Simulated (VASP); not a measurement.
# InAs in VASP: single point with PBE

Aim: the single point of InAs with PBE.

Program: VASP 6.6.1. These are calculated values, not measurements. Logs are shortened: lines on timing, memory, paths and dates and some standing lists are left out, and cuts for length are marked.

## (1) The cell of the first run

The cell holds a repeated cell, 18 atoms: a = 4.375 Å, b = 4.375 Å, c = 32.146 Å, α = 90.00°, β = 90.00°, γ = 120.00°.

## (2) Single point, PBE

Input file INCAR:

```
SYSTEM = InAs
PREC = Accurate
ENCUT = 400
EDIFF = 1E-6
ISMEAR = 0
SIGMA = 0.03
LREAL = .FALSE.
LASPH = .TRUE.
NELM = 120
ALGO = Normal
ISIF = 2
LWAVE = .FALSE.
LCHARG = .FALSE.
GGA = PE
NBANDS = 96
GGA_COMPAT = .FALSE.
```

Input file KPOINTS:

```
regular mesh
0
G
  9 9 1
  0 0 0
```

Input file POSCAR:

```
InAs
1.0
    4.3745686569      0.0000000000      0.0000000000
   -2.1872843285      3.7884875998      0.0000000000
    0.0000000000      0.0000000000     32.1463841423
In As
9 9
Direct
    0.0000000000      0.0000000000      0.0000000000
    0.3333330000      0.6666670000      0.1111111181
    0.6666670000      0.3333330000      0.2222222047
    0.0000000000      0.0000000000      0.3333333228
    0.3333330000      0.6666670000      0.4444444409
    0.6666670000      0.3333330000      0.5555555275
    0.0000000000      0.0000000000      0.6666666456
    0.3333330000      0.6666670000      0.7777777322
    0.6666670000      0.3333330000      0.8888888503
    0.0000000000      0.0000000000      0.0833333149
    0.3333330000      0.6666670000      0.1944444331
    0.6666670000      0.3333330000      0.3055555512
    0.0000000000      0.0000000000      0.4166666377
    0.3333330000      0.6666670000      0.5277777559
    0.6666670000      0.3333330000      0.6388888740
    0.0000000000      0.0000000000      0.7499999606
    0.3333330000      0.6666670000      0.8611110787
    0.6666670000      0.3333330000      0.9722221968
```

Potentials or basis: VASP PAW PBE potentials, release 64 (In_d, As).

Launch:

```console
> cat potpaw_PBE.64/In_d/POTCAR potpaw_PBE.64/As/POTCAR > POTCAR
> mpirun -np 1 vasp_std > vasp.out
```

OUTCAR:

```text
SYSTEM = InAs
   PREC = Accurate
   ENCUT = 400
   EDIFF = 1E-6
   ISMEAR = 0
   LREAL = .FALSE.
   LASPH = .TRUE.
   NELM = 120
   ISIF = 2
   GGA = PE

 ion  position               nearest neighbor table
   1  0.000  0.000  0.000-  18 2.68  10 2.68  18 2.68  18 2.68
   2  0.333  0.667  0.111-  10 2.68  11 2.68  10 2.68  10 2.68
   3  0.667  0.333  0.222-  11 2.68  11 2.68  12 2.68  11 2.68
   4  0.000  0.000  0.333-  12 2.68  13 2.68  12 2.68  12 2.68
   5  0.333  0.667  0.444-  13 2.68  14 2.68  13 2.68  13 2.68
   6  0.667  0.333  0.556-  14 2.68  14 2.68  15 2.68  14 2.68
[... 10 lines left out ...]
  17  0.333  0.667  0.861-   9 2.68   9 2.68   8 2.68   9 2.68
  18  0.667  0.333  0.972-   1 2.68   9 2.68   1 2.68   1 2.68

  LATTYP: Found a hexagonal cell.
 ALAT       =     4.3745686569
 C/A-ratio  =     7.3484694523

  Lattice vectors:

 A1 = (   4.3745686569,   0.0000000000,   0.0000000000)
 A2 = (  -2.1872843285,   3.7884875998,   0.0000000000)
 A3 = (   0.0000000000,   0.0000000000,  32.1463841423)

Analysis of symmetry for initial positions (statically):
=====================================================================
 Subroutine PRICEL returns following result:

  LATTYP: Found a face centered cubic cell.
 ALAT       =     6.1865726487

  Lattice vectors:

 A1 = (   2.1872821412,  -1.2628279371,   3.5718206849)
 A2 = (  -0.0000021873,   2.5256596627,   3.5718206849)
 A3 = (  -2.1872799539,  -1.2628317256,   3.5718196723)

   9 primitive cells build up your supercell.

 Routine SETGRP: Setting up the symmetry group for a
 hexagonal supercell.

 Subroutine GETGRP returns: Found  6 space group operations
 (whereof  6 operations were pure point group operations)
 out of a pool of 24 trial point group operations.

The static configuration has the point symmetry C_3v.

Analysis of symmetry for dynamics (positions and initial velocities):
=====================================================================
 Subroutine PRICEL returns following result:

  LATTYP: Found a face centered cubic cell.
 ALAT       =     6.1865726487

  Lattice vectors:

 A1 = (   2.1872821412,  -1.2628279371,   3.5718206849)
 A2 = (  -0.0000021873,   2.5256596627,   3.5718206849)
 A3 = (  -2.1872799539,  -1.2628317256,   3.5718196723)

   9 primitive cells build up your supercell.

 Routine SETGRP: Setting up the symmetry group for a
[... 95 lines left out ...]
   EDIFFG = 0.1E-04   stopping-criterion for IOM
   NSW    =      0    number of steps for IOM
   IBRION =     -1    ionic relax: 0-MD 1-quasi-New 2-CG
   NFREE  =      0    steps in history (QN), initial steepest desc. (CG)
   ISIF   =      2    stress and relaxation
   ISYM   =      2    0-nonsym 1-usesym 2-fastsym
   POTIM  = 0.5000    time-step for ionic-motion
   TEBEG  =    0.0;   TEEND  =   0.0 temperature during run
   PSTRESS=    0.0 pullay stress
   NELECT =     162.0000    total number of electrons
   NUPDOWN=      -1.0000    fix difference up-down
   EMIN   =  10.00;   EMAX   =-10.00  energy-range for DOS
   EFERMI =   0.00;   METHOD = LEGACY
   ISMEAR =     0;   SIGMA  =   0.03  broadening in eV -4-tet -1-fermi 0-gaus
   EFERMI_NEDOS =   21; number of points for ismear=-14 and -15
   IALGO  =     38    algorithm
   IMIX   =      4    mixing-type and parameters
     AMIX     =   0.40;   BMIX     =  1.00
     AMIX_MAG =   1.60;   BMIX_MAG =  1.00
  volume/ion in A,a.u.               =      29.60       199.74
  Fermi-wavevector in a.u.,A,eV,Ry     =   1.100868  2.080340 16.489055  1.211911
  Thomas-Fermi vector in A             =   2.237287
   LORBIT       =      0    0 simple, 1 ext, 2 COOP (PROOUT), +10 PAW based schemes
   GGA     = PE    functional components
   LHFCALC =     F    Hartree Fock is set to
   AEXX    =    0.0000 exact exchange contribution
   IVDW    =     0    specifies the selected vdW correction
   LEPSILON=     F    determine dielectric tensor
   LRPA    =     F    only Hartree local field effects (RPA)
 non-spin polarized calculation
 Gauss-broadening in eV      SIGMA  =   0.03
  energy-cutoff  :      400.00
  volume of cell :      532.76
 maximum number of plane-waves:      9717
 NGX is ok and might be reduce to    30
   NGX = 15   NGY = 15   NGZ =105

 number of electron     162.0000056 magnetization

 Free energy of the ion-electron system (eV)
  ---------------------------------------------------
  ext. energy  EPLUGINS =         0.00000000
  ---------------------------------------------------
  free energy    TOTEN  =       -69.47011798 eV

  energy without entropy =      -69.46954664  energy(sigma->0) =      -69.46983231

 E-fermi :   3.8500     XC(G=0):  -8.7960

 val. band max:        3.8408850815   @ k =   0.0000   0.0000   0.0000
 cond. band min:       4.6576661991   @ k =   0.0000   0.0000   0.0000
 fundamental gap:      0.8167811176
 Fermi energy:         3.8499992773

 k-point     1 :       0.0000    0.0000    0.0000
  band No.  band energies     occupation
      1     -10.5160      2.00000
      2     -10.5160      2.00000
      3     -10.4968      2.00000
      4     -10.4968      2.00000
      5     -10.4661      2.00000
      6     -10.4661      2.00000
[... 1141 lines left out ...]
     92       8.2822      0.00000
     93       8.2822      0.00000
 [bands above 93 left out]

------------------------ aborting loop because EDIFF is reached ----------------------------------------

  FORCE on cell =-STRESS in cart. coord.  units (eV):
  Direction    XX          YY          ZZ          XY          YZ          ZX
  --------------------------------------------------------------------------------------
  -------------------------------------------------------------------------------------
  Total        0.0822724      0.0822724      0.0376952     -0.0000000      0.0000000      0.0000000
  in kB        0.2474180      0.2474180      0.1133610     -0.0000000      0.0000000      0.0000000
  external PRESSURE =       0.2027323 kB  Pullay stress =       0.0000000 kB

 VOLUME and BASIS-vectors are now :
 -----------------------------------------------------------------------------
  energy-cutoff  :      400.00
  volume of cell :      532.76
      direct lattice vectors                 reciprocal lattice vectors
     4.374568657  0.000000000  0.000000000     0.228593966  0.131978788  0.000000000
    -2.187284329  3.788487600  0.000000000     0.000000000  0.263957575  0.000000000
     0.000000000  0.000000000 32.146384142     0.000000000  0.000000000  0.031107698

 POSITION                                       TOTAL-FORCE (eV/Angst)
 -----------------------------------------------------------------------------------
      0.00000      0.00000      0.00000        -0.000000     -0.000000      0.000672
     -0.00000      2.52566      3.57182         0.000000     -0.000000      0.000672
      2.18729      1.26283      7.14364        -0.000000     -0.000000      0.000672
      0.00000      0.00000     10.71546        -0.000000     -0.000000      0.000672
     -0.00000      2.52566     14.28728         0.000000     -0.000000      0.000672
      2.18729      1.26283     17.85910        -0.000000     -0.000000      0.000672
[... 10 lines left out ...]
     -0.00000      2.52566     27.68161         0.000000      0.000000     -0.000672
      2.18729      1.26283     31.25343        -0.000000      0.000000     -0.000672
 -----------------------------------------------------------------------------------
    total drift:                               -0.000004     -0.000001      0.000082

  FREE ENERGIE OF THE ION-ELECTRON SYSTEM (eV)
  ---------------------------------------------------
  free  energy   TOTEN  =       -69.4701179768 eV

  energy  without entropy=      -69.4695466355  energy(sigma->0) =      -69.46983231
```

OSZICAR:

```text
N       E                     dE             d eps       ncg     rms          rms(c)
DAV:   1     0.155920088312E+04    0.15592E+04   -0.60246E+04  2304   0.155E+03
DAV:   2     0.179560229693E+03   -0.13796E+04   -0.13442E+04  2312   0.438E+02
DAV:   3    -0.537556523189E+02   -0.23332E+03   -0.22354E+03  2656   0.199E+02
DAV:   4    -0.710042586899E+02   -0.17249E+02   -0.17067E+02  2752   0.532E+01
DAV:   5    -0.717285798080E+02   -0.72432E+00   -0.72208E+00  3248   0.101E+01    0.138E+01
DAV:   6    -0.695990754658E+02    0.21295E+01   -0.45504E+00  2960   0.141E+01    0.671E+00
DAV:   7    -0.694700366534E+02    0.12904E+00   -0.22768E+00  3424   0.471E+00    0.189E+00
DAV:   8    -0.694730388441E+02   -0.30022E-02   -0.39866E-01  3000   0.391E+00    0.893E-01
DAV:   9    -0.694693059823E+02    0.37329E-02   -0.27936E-02  3192   0.113E+00    0.569E-01
DAV:  10    -0.694694196685E+02   -0.11369E-03   -0.12143E-02  2976   0.525E-01    0.171E-01
DAV:  11    -0.694700256254E+02   -0.60596E-03   -0.20581E-03  2904   0.148E-01    0.790E-02
DAV:  12    -0.694701001223E+02   -0.74497E-04   -0.12777E-04  3296   0.354E-02    0.605E-02
DAV:  13    -0.694701118509E+02   -0.11729E-04   -0.24286E-05  2512   0.210E-02    0.189E-02
DAV:  14    -0.694701173937E+02   -0.55428E-05   -0.45645E-06  2120   0.116E-02    0.127E-02
DAV:  15    -0.694701179768E+02   -0.58309E-06   -0.89028E-07  1528   0.499E-03
   1 F= -.69470118E+02 E0= -.69469832E+02  d E =-.571341E-03
```

stdout:

```text
POSCAR found type information on POSCAR InAs
 POSCAR found :  2 types and      18 ions
 scaLAPACK will be used
 -----------------------------------------------------------------------------
|                                                                             |
|                                                                             |
|     You have a (more or less) 'large supercell' and for larger cells it     |
|     might be more efficient to use real-space projection operators.         |
|     Therefore, try LREAL= Auto in the INCAR file.                           |
|     Mind: For very accurate calculation, you might also keep the            |
|     reciprocal projection scheme (i.e. LREAL=.FALSE.).                      |
|                                                                             |
 -----------------------------------------------------------------------------

 LDA part: xc-table for (Slater+PW92), standard interpolation
 POSCAR, INCAR and KPOINTS ok, starting setup
 FFT: planning ... GRIDC
 FFT: planning ... GRID_SOFT
 FFT: planning ... GRID
 WAVECAR not read
 entering main loop
```

Wall time 9.4 min (1 thread of Intel Xeon Platinum 8375C at 2.90GHz (Ice Lake), shared host); peak memory 0.62 GiB.

Results:

```
Free energy            : -69.4701 eV
Pressure               : 0.0 GPa
Band gap on the k mesh : zero (filled and empty bands touch)
```

Levels at points of the mesh, in eV from the Fermi level:
```tsv
k point	band 79	band 80	band 81	band 82	band 83	band 84
(0.00, 0.00, 0.00)	-0.15	-0.01	-0.01	-0.01	0.81	0.81
```

Caveat: spin-orbit coupling is left out, which moves the levels of the heavy elements.

The gap in the log of VASP goes by the Fermi energy; the results here count the filled bands.